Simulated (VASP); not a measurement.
# RbAg4 (Pm-3m) in VASP: a series of runs

Runs on RbAg4. Level: PBE. Tasks: relaxation of cell and atoms, single point.

Program: VASP 6.6.1. These are calculated values, not measurements. Logs are shortened: lines on timing, memory, paths and dates and some standing lists are left out, and cuts for length are marked.

### 1 The cell of the first run

The structure is cubic, space group Pm-3m (No. 221). The conventional cell has a = 5.349 Å, b = 5.349 Å, c = 5.349 Å, α = 90.00°, β = 90.00°, γ = 90.00°. Rb (site symmetry m-3m) has 6 Ag at 2.67 Å within 3.5 Å. Within 3.5 Å of Ag (site symmetry 4/mmm) lie 2 Rb at 2.67 Å. Ag (site symmetry m-3m) has 12 Ag at 3.78 Å and 8 Rb at 4.63 Å within 5.0 Å.

The cell was generated, and may not be a known phase.

### 2 Relaxation of cell and atoms, PBE

Input file INCAR:

```
PREC     = Accurate       # precision mode
ENCUT    = 500            # plane-wave cutoff, eV
EDIFF    = 1E-7           # SCF threshold, eV
ISMEAR   = 0              # smearing method
SIGMA    = 0.2            # smearing width, eV
LREAL    = F              # projectors in reciprocal space
LASPH    = T              # aspherical terms in the spheres
NELM     = 120            # most SCF steps
ALGO     = Normal         # electronic algorithm
ISIF     = 3              # what is computed and relaxed
LWAVE    = F              # write WAVECAR
LCHARG   = F              # write CHGCAR
GGA      = PE             # functional
IBRION   = 2              # ionic algorithm
NSW      = 36             # ionic steps
EDIFFG   = -0.08          # ionic threshold
GGA_COMPAT= F            
NELMIN   = 4
```

Input file KPOINTS:

```
regular mesh
0
Gamma
  3 3 3
```

Input file POSCAR:

```
RbAg4
1.0
    5.3490610700      0.0000000000      0.0000000000
    0.0000000000      5.3490610700      0.0000000000
    0.0000000000      0.0000000000      5.3490610700
Rb Ag
1 4
Direct
    0.0000000000      0.0000000000      0.0000000000
    0.5000000000      0.0000000000      0.0000000000
    0.0000000000      0.5000000000      0.0000000000
    0.0000000000      0.0000000000      0.5000000000
    0.5000000000      0.5000000000      0.5000000000
```

Potentials or basis: VASP PAW PBE potentials, release 64 (Rb_sv, Ag).

Run with:

```sh
> cat potpaw_PBE.64/Rb_sv/POTCAR potpaw_PBE.64/Ag/POTCAR > POTCAR
> mpirun -np 1 vasp_std > vasp.out
```

OUTCAR:

```text
PREC = Accurate
   ENCUT = 500
   EDIFF = 1E-7
   ISMEAR = 0
   LREAL = F
   LASPH = T
   NELM = 120
   ISIF = 3
   GGA = PE
   IBRION = 2
   NSW = 36
   EDIFFG = -0.08
   NELMIN = 4

 ion  position               nearest neighbor table
   1  0.000  0.000  0.000-   2 2.67   3 2.67   4 2.67   4 2.67   3 2.67   2 2.67   5 4.63   5 4.63
                             5 4.63   5 4.63   5 4.63   5 4.63   5 4.63   5 4.63
   2  0.500  0.000  0.000-   1 2.67   1 2.67
   3  0.000  0.500  0.000-   1 2.67   1 2.67
   4  0.000  0.000  0.500-   1 2.67   1 2.67
   5  0.500  0.500  0.500-   1 4.63   1 4.63   1 4.63   1 4.63   1 4.63   1 4.63   1 4.63   1 4.63

  LATTYP: Found a simple cubic cell.
 ALAT       =     5.3490610700

  Lattice vectors:

 A1 = (   5.3490610700,   0.0000000000,   0.0000000000)
 A2 = (   0.0000000000,   5.3490610700,   0.0000000000)
 A3 = (   0.0000000000,   0.0000000000,   5.3490610700)

Analysis of symmetry for initial positions (statically):
=====================================================================
 Subroutine PRICEL returns:
 Original cell was already a primitive cell.

 Routine SETGRP: Setting up the symmetry group for a
 simple cubic supercell.

 Subroutine GETGRP returns: Found 48 space group operations
 (whereof 48 operations were pure point group operations)
 out of a pool of 48 trial point group operations.

The static configuration has the point symmetry O_h .

Analysis of symmetry for dynamics (positions and initial velocities):
=====================================================================
 Subroutine PRICEL returns:
 Original cell was already a primitive cell.

 Routine SETGRP: Setting up the symmetry group for a
 simple cubic supercell.

 Subroutine GETGRP returns: Found 48 space group operations
 (whereof 48 operations were pure point group operations)
 out of a pool of 48 trial point group operations.

The dynamic configuration has the point symmetry O_h .

 Subroutine INISYM returns: Found 48 space group operations
 (whereof 48 operations are pure point group operations),
 and found     1 'primitive' translations

----------------------------------------------------------------------------------------

                                     Primitive cell

  volume of cell :     153.0498

  direct lattice vectors                    reciprocal lattice vectors
     5.349061070  0.000000000  0.000000000     0.186948698  0.000000000  0.000000000
[... 60 lines left out ...]
   NGXF,Y,Z  is equivalent  to a cutoff of  24.86, 24.86, 24.86 a.u.
 SYSTEM =  unknown system
   PREC   = accura    normal or accurate (medium, high low for compatibility)
   ISTART =      0    job   : 0-new  1-cont  2-samecut
   ICHARG =      2    charge: 1-file 2-atom 10-const
   ISPIN  =      1    spin polarized calculation?
   LNONCOLLINEAR =      F non collinear calculations
   LSORBIT =      F    spin-orbit coupling
   LASPH  =      T    aspherical Exc in radial PAW
   ENCUT  =  500.0 eV  36.75 Ry    6.06 a.u.   9.75  9.75  9.75*2*pi/ulx,y,z
   NELM   =    120;   NELMIN=  4; NELMDL= -5     # of ELM steps
   EDIFF  = 0.1E-06   stopping-criterion for ELM
   LREAL  =      F    real-space projection
   EDIFFG = -.8E-01   stopping-criterion for IOM
   NSW    =     36    number of steps for IOM
   IBRION =      2    ionic relax: 0-MD 1-quasi-New 2-CG
   NFREE  =      1    steps in history (QN), initial steepest desc. (CG)
   ISIF   =      3    stress and relaxation
   ISYM   =      2    0-nonsym 1-usesym 2-fastsym
   POTIM  = 0.5000    time-step for ionic-motion
   TEBEG  =    0.0;   TEEND  =   0.0 temperature during run
   PSTRESS=    0.0 pullay stress
   NELECT =      53.0000    total number of electrons
   NUPDOWN=      -1.0000    fix difference up-down
   EMIN   =  10.00;   EMAX   =-10.00  energy-range for DOS
   EFERMI =   0.00;   METHOD = LEGACY
   ISMEAR =     0;   SIGMA  =   0.20  broadening in eV -4-tet -1-fermi 0-gaus
   EFERMI_NEDOS =   21; number of points for ismear=-14 and -15
   IALGO  =     38    algorithm
   IMIX   =      4    mixing-type and parameters
     AMIX     =   0.40;   BMIX     =  1.00
     AMIX_MAG =   1.60;   BMIX_MAG =  1.00
  volume/ion in A,a.u.               =      30.61       206.57
  Fermi-wavevector in a.u.,A,eV,Ry     =   1.149624  2.172475 17.981947  1.321636
  Thomas-Fermi vector in A             =   2.286293
   LORBIT       =      0    0 simple, 1 ext, 2 COOP (PROOUT), +10 PAW based schemes
   GGA     = PE    functional components
   LHFCALC =     F    Hartree Fock is set to
   AEXX    =    0.0000 exact exchange contribution
   IVDW    =     0    specifies the selected vdW correction
   LEPSILON=     F    determine dielectric tensor
   LRPA    =     F    only Hartree local field effects (RPA)
 conjugate gradient relaxation of ions
 non-spin polarized calculation
 Gauss-broadening in eV      SIGMA  =   0.20
  energy-cutoff  :      500.00
  volume of cell :      153.05
 maximum number of plane-waves:      3896
 NGX is ok and might be reduce to    40

--------------------------------------- Ionic step        1  -------------------------------------------

 number of electron      52.9999956 magnetization

 Free energy of the ion-electron system (eV)
  ---------------------------------------------------
  ext. energy  EPLUGINS =         0.00000000
  ---------------------------------------------------
  free energy    TOTEN  =        -4.54961435 eV

  energy without entropy =       -4.46633977  energy(sigma->0) =       -4.50797706

------------------------ aborting loop because EDIFF is reached ----------------------------------------

  FORCE on cell =-STRESS in cart. coord.  units (eV):
  Direction    XX          YY          ZZ          XY          YZ          ZX
  --------------------------------------------------------------------------------------
  -------------------------------------------------------------------------------------
  Total        3.9024970      3.9024970      3.9024970     -0.0000000      0.0000000     -0.0000000
  in kB       40.8526741     40.8526741     40.8526741     -0.0000000      0.0000000     -0.0000000
  external PRESSURE =      40.8526741 kB  Pullay stress =       0.0000000 kB
[... 104 lines left out ...]
--------------------------------------- Ionic step        4  -------------------------------------------

 number of electron      53.0000065 magnetization

 Free energy of the ion-electron system (eV)
  ---------------------------------------------------
  ext. energy  EPLUGINS =         0.00000000
  ---------------------------------------------------
  free energy    TOTEN  =        -5.08944126 eV

  energy without entropy =       -4.99260403  energy(sigma->0) =       -5.04102265

 E-fermi :   0.8843     XC(G=0):  -7.6111

 val. band max:        0.8713567863   @ k =   0.3333   0.3333   0.3333
 cond. band min:       0.9876422663   @ k =   0.3333   0.3333   0.3333
 fundamental gap:      0.1162854800
 Fermi energy:         0.8843015470

 k-point     1 :       0.0000    0.0000    0.0000
  band No.  band energies     occupation
      1     -26.4672      2.00000
      2     -10.7293      2.00000
      3     -10.7293      2.00000
      4     -10.7293      2.00000
      5      -3.1744      2.00000
      6      -3.1744      2.00000
[... 157 lines left out ...]
  FREE ENERGIE OF THE ION-ELECTRON SYSTEM (eV)
  ---------------------------------------------------
  free  energy   TOTEN  =        -5.0894412596 eV

  energy  without entropy=       -4.9926040347  energy(sigma->0) =       -5.04102265

 reached required accuracy - stopping structural energy minimisation
```

It took 85 s on 1 thread of Intel Xeon (Emerald Rapids), shared host; peak memory 0.24 GiB.

What came out:

| Item | Value |
| --- | --- |
| Free energy | -5.0894 eV |
| Relaxed volume | 41.30 Å³/atom |
| Relaxed cell | a = 5.911 Å, b = 5.911 Å, c = 5.911 Å, α = 90.00°, β = 90.00°, γ = 90.00° |
| Space group after relaxing (to 0.1 Å) | Pm-3m (No. 221) |
| Energy gained by relaxing | 108.0 meV/atom |
| Ionic steps | 4 |
| Pressure after relaxing | 0.1 GPa |
| Band gap on the k mesh | zero (an odd number of electrons rules out a gap without spin polarisation) |

Step by step:
| step | energy change (eV) | largest force (eV/Å) | pressure (GPa) | volume (Å³) |
| --- | --- | --- | --- | --- |
| 1 | 0.0000 | 0.0000 | 4.09 | 153.05 |
| 2 | -0.3334 | 0.0000 | 2.05 | 171.00 |
| 3 | -0.5207 | 0.0000 | 0.51 | 196.01 |
| 4 | -0.5398 | 0.0000 | 0.09 | 206.48 |

Final structure:
```
Rb Ag
1.0
     5.91056    0.00000    0.00000
     0.00000    5.91056    0.00000
     0.00000    0.00000    5.91056
Rb Ag
1 4
Direct
  0.00000 0.00000 0.00000
  0.50000 0.00000 0.00000
  0.00000 0.50000 0.00000
  0.00000 0.00000 0.50000
  0.50000 0.50000 0.50000
```

Levels at points of the mesh, in eV from the Fermi level:
| k point | band 22 | band 23 | band 24 | band 25 | band 26 | band 27 | band 28 | band 29 | band 30 | band 31 |
| --- | --- | --- | --- | --- | --- | --- | --- | --- | --- | --- |
| (0.00, 0.00, 0.00) | -3.10 | -3.10 | -3.10 | -3.03 | 0.27 | 0.27 | 1.46 | 2.17 | 2.17 | 2.17 |

Caveat: the k points lie up to 0.35 Å⁻¹ apart in the final cell, too coarse for converged energies and pressures of a metal; the volume moved by over 15 % at a fixed basis, so the end points are rough.

### 3 Relaxation of cell and atoms, PBE

This run uses another cell than the first one, of 24.25 Å³/atom.

Input file INCAR:

```
PREC = Accurate ; ENCUT = 500
EDIFF = 1E-7 ; ISMEAR = 0
SIGMA = 0.2 ; LREAL = False
LASPH = True ; NELM = 120
ALGO = Normal ; ISIF = 3
LWAVE = False ; LCHARG = False
GGA = PE ; IBRION = 2
NSW = 36 ; EDIFFG = -0.08
GGA_COMPAT = False ; NELMIN = 4
```

Input file KPOINTS:

```
Automatic mesh
0
Gamma
  3 3 3
```

Input file POSCAR:

```
RbAg4
1.0
    4.9494336900      0.0000000000      0.0000000000
    0.0000000000      4.9494336900      0.0000000000
    0.0000000000      0.0000000000      4.9494336900
Rb Ag
1 4
Direct
    0.5000000000      0.5000000000      0.5000000000
    0.0000000000      0.5000000000      0.5000000000
    0.5000000000      0.0000000000      0.5000000000
    0.5000000000      0.5000000000      0.0000000000
    0.0000000000      0.0000000000      0.0000000000
```

Potentials or basis: VASP PAW PBE potentials, release 64 (Rb_sv, Ag).

Run with:

```sh
> cat potpaw_PBE.64/Rb_sv/POTCAR potpaw_PBE.64/Ag/POTCAR > POTCAR
> mpirun -np 1 vasp_std > vasp.out
```

Wall time 2.5 min (1 thread of Intel Xeon 8481C, shared host); peak memory 0.2 GiB.

The run converged. Its results:

```yaml
Free_energy: -5.0115 eV
Relaxed_volume: 41.17 Å³/atom
Relaxed_cell: a = 5.905 Å, b = 5.905 Å, c = 5.905 Å, α = 90.00°, β = 90.00°, γ = 90.00°
Space_group_after_relaxing_to_0.1_Å: Pm-3m (No. 221)
Energy_gained_by_relaxing: 405.1 meV/atom
Ionic_steps: 5
Pressure_after_relaxing: -0.1 GPa
Band_gap_on_the_k_mesh: zero (an odd number of electrons rules out a gap without spin polarisation)
```

The path:
| step | energy change (eV) | largest force (eV/Å) | pressure (GPa) | volume (Å³) |
| --- | --- | --- | --- | --- |
| 1 | 0.0000 | 0.0000 | 13.69 | 121.25 |
| 2 | -1.7361 | 0.0000 | 2.87 | 161.38 |
| 3 | -1.9516 | 0.0000 | 1.20 | 178.99 |
| 4 | -2.0043 | 0.0000 | -0.42 | 217.97 |
| 5 | -2.0254 | 0.0000 | -0.12 | 205.86 |

Final structure:
```
CELL_PARAMETERS angstrom
5.90459 0.00000 0.00000
0.00000 5.90459 0.00000
0.00000 0.00000 5.90459
ATOMIC_POSITIONS crystal
Rb 0.50000 0.50000 0.50000
Ag 0.00000 0.50000 0.50000
Ag 0.50000 0.00000 0.50000
Ag 0.50000 0.50000 0.00000
Ag 0.00000 0.00000 0.00000
```

Levels at points of the mesh, in eV from the Fermi level:
```
           k point  band 23  band 24  band 25  band 26  band 27  band 28  band 29  band 30
(0.00, 0.00, 0.00)    -3.09    -3.09    -3.04     0.27     0.27     1.46     2.17     2.17
```

Caveat: the k points lie up to 0.35 Å⁻¹ apart in the final cell, too coarse for converged energies and pressures of a metal; the volume moved by over 15 % at a fixed basis, so the end points are rough.

### 4 Single point, PBE

This run uses another cell than the first one, of 41.40 Å³/atom.

Input file INCAR:

```
  PREC = Accurate
  ENCUT = 500
  EDIFF = 1E-6
  ISMEAR = 0
  SIGMA = 0.2
  LREAL = F
  LASPH = T
  NELM = 120
  ALGO = Normal
  ISIF = 2
  LWAVE = F
  LCHARG = F
  GGA = PE
  NBANDS = 34
  GGA_COMPAT = F
```

Input file KPOINTS:

```
regular mesh
0
Gamma
  3 3 3
```

POSCAR, as its differences from that of step 3:

```diff
@@ -2,5 +2,5 @@
 1.0
-    4.9494336900      0.0000000000      0.0000000000
-    0.0000000000      4.9494336900      0.0000000000
-    0.0000000000      0.0000000000      4.9494336900
+    5.9154268404      0.0000000000      0.0000000000
+    0.0000000000      5.9154268404      0.0000000000
+    0.0000000000      0.0000000000      5.9154268404
 Rb Ag
```

Potentials or basis: VASP PAW PBE potentials, release 64 (Rb_sv, Ag).

Run with:

```sh
> cat potpaw_PBE.64/Rb_sv/POTCAR potpaw_PBE.64/Ag/POTCAR > POTCAR
> mpirun -np 1 vasp_std > vasp.out
```

OUTCAR:

```text
PREC = Accurate
   ENCUT = 500
   EDIFF = 1E-6
   ISMEAR = 0
   LREAL = F
   LASPH = T
   NELM = 120
   ISIF = 2
   GGA = PE

 ion  position               nearest neighbor table
   1  0.500  0.500  0.500-   2 2.96   3 2.96   4 2.96   4 2.96   3 2.96   2 2.96
   2  0.000  0.500  0.500-   1 2.96   1 2.96
   3  0.500  0.000  0.500-   1 2.96   1 2.96
   4  0.500  0.500  0.000-   1 2.96   1 2.96
   5  0.000  0.000  0.000-

  LATTYP: Found a simple cubic cell.
[... 326 lines left out ...]
  Direction    XX          YY          ZZ          XY          YZ          ZX
  --------------------------------------------------------------------------------------
  -------------------------------------------------------------------------------------
  Total        0.2332122      0.2332122      0.2332122      0.0000000      0.0000000      0.0000000
  in kB        1.8051099      1.8051099      1.8051099      0.0000000      0.0000000      0.0000000
  external PRESSURE =       1.8051099 kB  Pullay stress =       0.0000000 kB

 VOLUME and BASIS-vectors are now :
 -----------------------------------------------------------------------------
  energy-cutoff  :      500.00
  volume of cell :      206.99
      direct lattice vectors                 reciprocal lattice vectors
     5.915426840  0.000000000  0.000000000     0.169049509  0.000000000  0.000000000
     0.000000000  5.915426840  0.000000000     0.000000000  0.169049509  0.000000000
     0.000000000  0.000000000  5.915426840     0.000000000  0.000000000  0.169049509

 POSITION                                       TOTAL-FORCE (eV/Angst)
 -----------------------------------------------------------------------------------
      2.95771      2.95771      2.95771         0.000000      0.000000      0.000000
      0.00000      2.95771      2.95771         0.000000      0.000000      0.000000
      2.95771      0.00000      2.95771         0.000000      0.000000      0.000000
      2.95771      2.95771      0.00000         0.000000      0.000000      0.000000
      0.00000      0.00000      0.00000         0.000000      0.000000      0.000000
 -----------------------------------------------------------------------------------
    total drift:                                0.000000      0.000000     -0.000000

  FREE ENERGIE OF THE ION-ELECTRON SYSTEM (eV)
  ---------------------------------------------------
  free  energy   TOTEN  =        -5.1019437643 eV

  energy  without entropy=       -5.0050324150  energy(sigma->0) =       -5.05348809
```

It took 40 s on 1 thread of Intel Xeon 8481C, shared host; peak memory 0.31 GiB.

Results:

```yaml
Free_energy: -5.1019 eV
Pressure: 0.2 GPa
Band_gap_on_the_k_mesh: zero (an odd number of electrons rules out a gap without spin polarisation)
```

[end of part 1 of 2]

The gap in the log of VASP goes by the Fermi energy; the results here count the filled bands.